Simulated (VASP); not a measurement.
Write the native input for VASP 6.6.1 that does the following.

```
Task                   : single point
Functional             : PBE
Potentials or basis    : VASP PAW PBE potentials, release 64 (Mg, Be, S)
Cutoff                 : 600 eV
k mesh                 : 4 × 4 × 4
Occupations            : gaussian, width 0.2 eV
Spin                   : no spin polarisation
Dipole correction      : no
Further INCAR settings : ALGO = Normal; EDIFF = 1e-06; NBANDS = 19
```

The structure of MgBeS3 lies in POSCAR:

```
MgBeS3
1.0
    4.7464886219      0.0000000000      0.0000000000
    0.0000000000      4.7464886219      0.0000000000
    0.0000000000      0.0000000000      4.7464886219
Mg Be S
1 1 3
Direct
    0.0000000000      0.0000000000      0.0000000000
    0.5000000000      0.5000000000      0.5000000000
    0.5000000000      0.0000000000      0.0000000000
    0.0000000000      0.5000000000      0.0000000000
    0.0000000000      0.0000000000      0.5000000000
```

The cell was generated, and may not be a known phase.

These files were run (other wordings do the same):

INCAR

```
SYSTEM = MgBeS3
ALGO = Normal ; EDIFF = 1E-6
ENCUT = 600 ; GGA = PE
GGA_COMPAT = .False. ; ISIF = 2
ISMEAR = 0 ; LASPH = .True.
LCHARG = .False. ; LREAL = .False.
LWAVE = .False. ; NBANDS = 19
NELM = 120 ; PREC = Accurate
SIGMA = 0.2
```

KPOINTS

```
k-points
0
Gamma
  4 4 4
  0 0 0
```

Potentials or basis: VASP PAW PBE potentials, release 64 (Mg, Be, S).

Run with:

```bash
$ cat potpaw_PBE.64/Mg/POTCAR potpaw_PBE.64/Be/POTCAR potpaw_PBE.64/S/POTCAR > POTCAR
$ mpirun -np 1 vasp_std > vasp.out
```

It gave:

The pressure is 0.1 GPa and the band gap on the k mesh is zero (bands 11 and 12 overlap by 0.93 eV).

Run time: 16 s on 1 thread of Intel Xeon 8481C, with other jobs on the host, peak memory 0.24 GiB.
